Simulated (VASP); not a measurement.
# Nb3C (Fm-3m) in VASP: notebook

Runs on Nb3C. Level: PBE. Tasks: single point, relaxation of cell and atoms.

Program: VASP 6.6.1. These are calculated values, not measurements. Logs are shortened: lines on timing, memory, paths and dates and some standing lists are left out, and cuts for length are marked.

## 1. The cell of the first run

Symmetry: Fm-3m, No. 225, cubic system. Conventional cell: a = 6.201 Å, b = 6.201 Å, c = 6.201 Å, α = 90.00°, β = 90.00°, γ = 90.00°. Within 3.5 Å of Nb (site symmetry m-3m) lie 8 Nb at 2.69 Å and 6 C at 3.10 Å. Within 3.5 Å of Nb (site symmetry -43m) lie 10 Nb at 2.69 to 3.10 Å and 4 C at 2.69 Å. C (site symmetry m-3m) has 14 Nb at 2.69 to 3.10 Å within 3.5 Å.

The cell was generated, and may not be a known phase.

## 2. Single point, PBE

Contents of INCAR:

```
PREC = Accurate
ENCUT = 600
EDIFF = 1E-6
ISMEAR = 0
SIGMA = 0.1
LREAL = F
LASPH = T
NELM = 120
ALGO = Normal
ISIF = 2
LWAVE = F
LCHARG = T
GGA = PE
LELF = T
LVHAR = T
NBANDS = 30
GGA_COMPAT = F
```

Contents of KPOINTS:

```
regular mesh
0
Gamma
  6 6 6
```

Contents of POSCAR:

```
Nb3C
1.0
    0.0000000000      3.1005249282      3.1005249282
    3.1005249282      0.0000000000      3.1005249282
    3.1005249282      3.1005249282      0.0000000000
Nb C
3 1
Direct
    0.0000000000      0.0000000000      0.0000000000
    0.2500000000      0.2500000000      0.2500000000
    0.7500000000      0.7500000000      0.7500000000
    0.5000000000      0.5000000000      0.5000000000
```

Potentials or basis: VASP PAW PBE potentials, release 64 (Nb_sv, C).

Launch:

```console
$ cat potpaw_PBE.64/Nb_sv/POTCAR potpaw_PBE.64/C/POTCAR > POTCAR
$ mpirun -np 1 vasp_std > vasp.out
```

OUTCAR:

```text
PREC = Accurate
   ENCUT = 600
   EDIFF = 1E-6
   ISMEAR = 0
   LREAL = F
   LASPH = T
   NELM = 120
   ISIF = 2
   GGA = PE

 ion  position               nearest neighbor table
   1  0.000  0.000  0.000-   3 2.69   3 2.69   3 2.69   2 2.69   3 2.69   2 2.69   2 2.69   2 2.69

   2  0.250  0.250  0.250-   1 2.69   1 2.69   1 2.69   1 2.69
   3  0.750  0.750  0.750-   1 2.69   1 2.69   1 2.69   1 2.69
   4  0.500  0.500  0.500-

  LATTYP: Found a face centered cubic cell.
 ALAT       =     6.2010498564

  Lattice vectors:

 A1 = (   0.0000000000,   3.1005249282,   3.1005249282)
 A2 = (   3.1005249282,   0.0000000000,   3.1005249282)
 A3 = (   3.1005249282,   3.1005249282,   0.0000000000)

Analysis of symmetry for initial positions (statically):
=====================================================================
 Subroutine PRICEL returns:
 Original cell was already a primitive cell.

 Routine SETGRP: Setting up the symmetry group for a
 face centered cubic supercell.

 Subroutine GETGRP returns: Found 48 space group operations
 (whereof 48 operations were pure point group operations)
 out of a pool of 48 trial point group operations.

The static configuration has the point symmetry O_h .

Analysis of symmetry for dynamics (positions and initial velocities):
=====================================================================
 Subroutine PRICEL returns:
 Original cell was already a primitive cell.

 Routine SETGRP: Setting up the symmetry group for a
 face centered cubic supercell.

 Subroutine GETGRP returns: Found 48 space group operations
 (whereof 48 operations were pure point group operations)
 out of a pool of 48 trial point group operations.

The dynamic configuration has the point symmetry O_h .

 Subroutine INISYM returns: Found 48 space group operations
 (whereof 48 operations are pure point group operations),
 and found     1 'primitive' translations

----------------------------------------------------------------------------------------

                                     Primitive cell

  volume of cell :      59.6123

  direct lattice vectors                    reciprocal lattice vectors
     0.000000000  3.100524928  3.100524928    -0.161263016  0.161263016  0.161263016
[... 76 lines left out ...]
   LNONCOLLINEAR =      F non collinear calculations
   LSORBIT =      F    spin-orbit coupling
   LASPH  =      T    aspherical Exc in radial PAW
   ENCUT  =  600.0 eV  44.10 Ry    6.64 a.u.   8.76  8.76  8.76*2*pi/ulx,y,z
   NELM   =    120;   NELMIN=  2; NELMDL= -5     # of ELM steps
   EDIFF  = 0.1E-05   stopping-criterion for ELM
   LREAL  =      F    real-space projection
   EDIFFG = 0.1E-04   stopping-criterion for IOM
   NSW    =      0    number of steps for IOM
   IBRION =     -1    ionic relax: 0-MD 1-quasi-New 2-CG
   NFREE  =      0    steps in history (QN), initial steepest desc. (CG)
   ISIF   =      2    stress and relaxation
   ISYM   =      2    0-nonsym 1-usesym 2-fastsym
   POTIM  = 0.5000    time-step for ionic-motion
   TEBEG  =    0.0;   TEEND  =   0.0 temperature during run
   PSTRESS=    0.0 pullay stress
   NELECT =      43.0000    total number of electrons
   NUPDOWN=      -1.0000    fix difference up-down
   EMIN   =  10.00;   EMAX   =-10.00  energy-range for DOS
   EFERMI =   0.00;   METHOD = LEGACY
   ISMEAR =     0;   SIGMA  =   0.10  broadening in eV -4-tet -1-fermi 0-gaus
   EFERMI_NEDOS =   21; number of points for ismear=-14 and -15
   IALGO  =     38    algorithm
   IMIX   =      4    mixing-type and parameters
     AMIX     =   0.40;   BMIX     =  1.00
     AMIX_MAG =   1.60;   BMIX_MAG =  1.00
  volume/ion in A,a.u.               =      14.90       100.57
  Fermi-wavevector in a.u.,A,eV,Ry     =   1.468202  2.774499 29.328944  2.155617
  Thomas-Fermi vector in A             =   2.583728
   LORBIT       =      0    0 simple, 1 ext, 2 COOP (PROOUT), +10 PAW based schemes
   GGA     = PE    functional components
   LHFCALC =     F    Hartree Fock is set to
   AEXX    =    0.0000 exact exchange contribution
   IVDW    =     0    specifies the selected vdW correction
   LEPSILON=     F    determine dielectric tensor
   LRPA    =     F    only Hartree local field effects (RPA)
 non-spin polarized calculation
 Gauss-broadening in eV      SIGMA  =   0.10
  energy-cutoff  :      600.00
  volume of cell :       59.61
 maximum number of plane-waves:      2012
   NGX = 17   NGY = 17   NGZ = 17

 number of electron      43.0000000 magnetization

 Free energy of the ion-electron system (eV)
  ---------------------------------------------------
  ext. energy  EPLUGINS =         0.00000000
  ---------------------------------------------------
  free energy    TOTEN  =       -36.00342787 eV

  energy without entropy =      -35.97614440  energy(sigma->0) =      -35.98978613

 E-fermi :  11.5105     XC(G=0): -12.6170

 val. band max:       11.4929901761   @ k =   0.5000   0.3333   0.1667
 cond. band min:      11.5233770344   @ k =   0.5000   0.1667   0.0000
 fundamental gap:      0.0303868583
 Fermi energy:        11.5105095272

 k-point     1 :       0.0000    0.0000    0.0000
  band No.  band energies     occupation
      1     -43.3988      2.00000
      2     -43.1632      2.00000
      3     -42.4848      2.00000
      4     -19.5828      2.00000
      5     -19.5828      2.00000
      6     -19.5828      2.00000
[... 517 lines left out ...]
     29      15.6723      0.00000
     30      15.9288      0.00000

------------------------ aborting loop because EDIFF is reached ----------------------------------------

  FORCE on cell =-STRESS in cart. coord.  units (eV):
  Direction    XX          YY          ZZ          XY          YZ          ZX
  --------------------------------------------------------------------------------------
  -------------------------------------------------------------------------------------
  Total       -0.0341487     -0.0341487     -0.0341487     -0.0000000     -0.0000000     -0.0000000
  in kB       -0.9178034     -0.9178034     -0.9178034     -0.0000000     -0.0000000     -0.0000000
  external PRESSURE =      -0.9178034 kB  Pullay stress =       0.0000000 kB

 VOLUME and BASIS-vectors are now :
 -----------------------------------------------------------------------------
  energy-cutoff  :      600.00
  volume of cell :       59.61
      direct lattice vectors                 reciprocal lattice vectors
     0.000000000  3.100524928  3.100524928    -0.161263016  0.161263016  0.161263016
     3.100524928  0.000000000  3.100524928     0.161263016 -0.161263016  0.161263016
     3.100524928  3.100524928  0.000000000     0.161263016  0.161263016 -0.161263016

 POSITION                                       TOTAL-FORCE (eV/Angst)
 -----------------------------------------------------------------------------------
      0.00000      0.00000      0.00000         0.000000      0.000000      0.000000
      1.55026      1.55026      1.55026        -0.000000     -0.000000     -0.000000
      4.65079      4.65079      4.65079        -0.000000      0.000000      0.000000
      3.10052      3.10052      3.10052         0.000000      0.000000      0.000000
 -----------------------------------------------------------------------------------
    total drift:                                0.000000      0.000000      0.000000

  FREE ENERGIE OF THE ION-ELECTRON SYSTEM (eV)
  ---------------------------------------------------
  free  energy   TOTEN  =       -36.0034278682 eV

  energy  without entropy=      -35.9761444002  energy(sigma->0) =      -35.98978613
```

It took 54 s on 1 thread of Intel Xeon 8481C, shared host; peak memory 0.21 GiB.

Results:

- Free energy: -36.0034 eV
- Pressure: -0.1 GPa
- Band gap on the k mesh: zero (an odd number of electrons rules out a gap without spin polarisation)

Levels at points of the mesh, in eV from the Fermi level:
| k point | band 18 | band 19 | band 20 | band 21 | band 22 | band 23 | band 24 | band 25 |
| --- | --- | --- | --- | --- | --- | --- | --- | --- |
| (0.00, 0.00, 0.00) | -3.84 | -1.27 | -0.78 | -0.78 | -0.78 | 3.10 | 3.10 | 3.10 |
| (0.50, 0.00, 0.00) | -1.91 | -1.91 | -0.50 | -0.50 | 0.51 | 0.51 | 0.97 | 1.88 |
| (0.50, 0.50, 0.00) | -2.55 | -1.90 | -1.77 | -1.77 | 0.37 | 0.94 | 1.43 | 1.43 |

## 3. Relaxation of cell and atoms, PBE

This run uses another cell than the first one, of 14.77 Å³/atom.

Contents of INCAR:

```
PREC     = Accurate       # precision mode
ENCUT    = 600            # plane-wave cutoff, eV
EDIFF    = 1E-7           # SCF threshold, eV
ISMEAR   = 0              # smearing method
SIGMA    = 0.1            # smearing width, eV
LREAL    = False          # projectors in reciprocal space
LASPH    = True           # aspherical terms in the spheres
NELM     = 120            # most SCF steps
ALGO     = Normal         # electronic algorithm
ISIF     = 3              # what is computed and relaxed
LWAVE    = False          # write WAVECAR
LCHARG   = False          # write CHGCAR
GGA      = PE             # functional
IBRION   = 2              # ionic algorithm
NSW      = 90             # ionic steps
EDIFFG   = -0.04          # ionic threshold
GGA_COMPAT= False        
NELMIN   = 4
```

KPOINTS is that of step 2.

Contents of POSCAR:

```
Nb3C
1.0
    0.0000000000      3.0911764732      3.0911764732
    3.0911764732      0.0000000000      3.0911764732
    3.0911764732      3.0911764732      0.0000000000
Nb C
3 1
Direct
    0.0000000000      0.0000000000      0.0000000000
    0.2500000000      0.2500000000      0.2500000000
    0.7500000000      0.7500000000      0.7500000000
    0.5000000000      0.5000000000      0.5000000000
```

Potentials or basis: VASP PAW PBE potentials, release 64 (Nb_sv, C).

Launch:

```console
$ cat potpaw_PBE.64/Nb_sv/POTCAR potpaw_PBE.64/C/POTCAR > POTCAR
$ mpirun -np 1 vasp_std > vasp.out
```

OUTCAR:

```text
PREC = Accurate
   ENCUT = 600
   EDIFF = 1E-7
   ISMEAR = 0
   LREAL = False
   LASPH = True
   NELM = 120
   ISIF = 3
   GGA = PE
   IBRION = 2
   NSW = 90
   EDIFFG = -0.04
   NELMIN = 4

 ion  position               nearest neighbor table
   1  0.000  0.000  0.000-   3 2.68   2 2.68   3 2.68   2 2.68   3 2.68   3 2.68   2 2.68   2 2.68

   2  0.250  0.250  0.250-   1 2.68   1 2.68   1 2.68   1 2.68
   3  0.750  0.750  0.750-   1 2.68   1 2.68   1 2.68   1 2.68
   4  0.500  0.500  0.500-

  LATTYP: Found a face centered cubic cell.
 ALAT       =     6.1823529464

  Lattice vectors:

 A1 = (   0.0000000000,   3.0911764732,   3.0911764732)
 A2 = (   3.0911764732,   0.0000000000,   3.0911764732)
 A3 = (   3.0911764732,   3.0911764732,   0.0000000000)

Analysis of symmetry for initial positions (statically):
=====================================================================
 Subroutine PRICEL returns:
 Original cell was already a primitive cell.

 Routine SETGRP: Setting up the symmetry group for a
 face centered cubic supercell.

 Subroutine GETGRP returns: Found 48 space group operations
 (whereof 48 operations were pure point group operations)
[... 147 lines left out ...]
 maximum number of plane-waves:      1994
   NGX = 17   NGY = 17   NGZ = 17

--------------------------------------- Ionic step        1  -------------------------------------------

 number of electron      42.9999999 magnetization

 Free energy of the ion-electron system (eV)
  ---------------------------------------------------
  ext. energy  EPLUGINS =         0.00000000
  ---------------------------------------------------
  free energy    TOTEN  =       -36.00107654 eV

  energy without entropy =      -35.97328299  energy(sigma->0) =      -35.98717977

------------------------ aborting loop because EDIFF is reached ----------------------------------------

  FORCE on cell =-STRESS in cart. coord.  units (eV):
  Direction    XX          YY          ZZ          XY          YZ          ZX
  --------------------------------------------------------------------------------------
  -------------------------------------------------------------------------------------
  Total        0.4683308      0.4683308      0.4683308     -0.0000000     -0.0000000      0.0000000
  in kB       12.7017004     12.7017004     12.7017004     -0.0000000     -0.0000000      0.0000000
  external PRESSURE =      12.7017004 kB  Pullay stress =       0.0000000 kB
[... 63 lines left out ...]
--------------------------------------- Ionic step        3  -------------------------------------------

 number of electron      43.0000000 magnetization

 Free energy of the ion-electron system (eV)
  ---------------------------------------------------
  ext. energy  EPLUGINS =         0.00000000
  ---------------------------------------------------
  free energy    TOTEN  =       -36.00308115 eV

  energy without entropy =      -35.97574523  energy(sigma->0) =      -35.98941319

 E-fermi :  11.5191     XC(G=0): -12.6199

 val. band max:       11.5013566926   @ k =   0.5000   0.3333   0.1667
 cond. band min:      11.5313968667   @ k =   0.5000   0.1667   0.0000
 fundamental gap:      0.0300401742
 Fermi energy:        11.5190847897

 k-point     1 :       0.0000    0.0000    0.0000
  band No.  band energies     occupation
      1     -43.3900      2.00000
      2     -43.1536      2.00000
      3     -42.4757      2.00000
      4     -19.5746      2.00000
      5     -19.5746      2.00000
      6     -19.5746      2.00000
[... 468 lines left out ...]
  FREE ENERGIE OF THE ION-ELECTRON SYSTEM (eV)
  ---------------------------------------------------
  free  energy   TOTEN  =       -36.0030811463 eV

  energy  without entropy=      -35.9757452270  energy(sigma->0) =      -35.98941319

 reached required accuracy - stopping structural energy minimisation
```

OSZICAR:

```text
N       E                     dE             d eps       ncg     rms          rms(c)
DAV:   1     0.608018132342E+03    0.60802E+03   -0.25504E+04   800   0.198E+03
DAV:   2     0.134867409045E+02   -0.59453E+03   -0.58815E+03   898   0.776E+02
DAV:   3    -0.338355766231E+02   -0.47322E+02   -0.46180E+02  1552   0.157E+02
[... 34 lines left out ...]
DAV:   6    -0.360030351602E+02   -0.19172E-03   -0.28074E-04  1349   0.106E-01    0.537E-02
DAV:   7    -0.360030822949E+02   -0.47135E-04   -0.79727E-05  1305   0.740E-02    0.989E-03
DAV:   8    -0.360030812024E+02    0.10925E-05   -0.86621E-06  1300   0.210E-02    0.259E-03
DAV:   9    -0.360030813466E+02   -0.14417E-06   -0.47308E-07  1072   0.606E-03    0.924E-04
DAV:  10    -0.360030811956E+02    0.15105E-06   -0.79452E-08   613   0.302E-03    0.472E-04
DAV:  11    -0.360030811463E+02    0.49242E-07   -0.28618E-08   513   0.176E-03
   3 F= -.36003081E+02 E0= -.35989413E+02  d E =-.200461E-02
```

CONTCAR:

```text
Nb3C
   1.00000000000000
    -0.0000000000000000    3.0999401866146492    3.0999401866146492
     3.0999401866146492   -0.0000000000000000    3.0999401866146492
     3.0999401866146492    3.0999401866146492   -0.0000000000000000
  Nb              C
     3     1
Direct
     0.0000000000000000    0.0000000000000000    0.0000000000000000
     0.2500000000000000    0.2500000000000000    0.2500000000000000
     0.7500000000000000    0.7500000000000000    0.7500000000000000
     0.5000000000000000    0.5000000000000000    0.5000000000000000

  0.00000000E+00  0.00000000E+00  0.00000000E+00
  0.00000000E+00  0.00000000E+00  0.00000000E+00
  0.00000000E+00  0.00000000E+00  0.00000000E+00
  0.00000000E+00  0.00000000E+00  0.00000000E+00
```

Run time: 64 s. Hardware: 1 thread of Intel Xeon 8481C, shared host; peak memory 0.22 GiB.

What came out:

```yaml
Free_energy: -36.0031 eV
Relaxed_volume: 14.89 Å³/atom
Relaxed_cell: a = 4.384 Å, b = 4.384 Å, c = 4.384 Å, α = 60.00°, β = 60.00°, γ = 60.00°
Space_group_after_relaxing_to_0.1_Å: Fm-3m (No. 225)
Energy_gained_by_relaxing: 0.5 meV/atom
Ionic_steps: 3
Pressure_after_relaxing: 0.0 GPa
Band_gap_on_the_k_mesh: zero (an odd number of electrons rules out a gap without spin polarisation)
```

Step by step:
```tsv
step	energy change (eV)	largest force (eV/Å)	pressure (GPa)	volume (Å³)
1	0.0000	0.0000	1.27	59.07
2	0.0000	0.0000	-1.31	60.08
3	-0.0020	0.0000	-0.01	59.58
```

Final structure:
```
Nb C
1.0
     0.00000    3.09994    3.09994
     3.09994    0.00000    3.09994
     3.09994    3.09994    0.00000
Nb C
3 1
Cartesian
  0.0000 0.0000 0.0000
  1.5500 1.5500 1.5500
  4.6499 4.6499 4.6499
  3.0999 3.0999 3.0999
```

The gap in the log of VASP goes by the Fermi energy; the results here count the filled bands.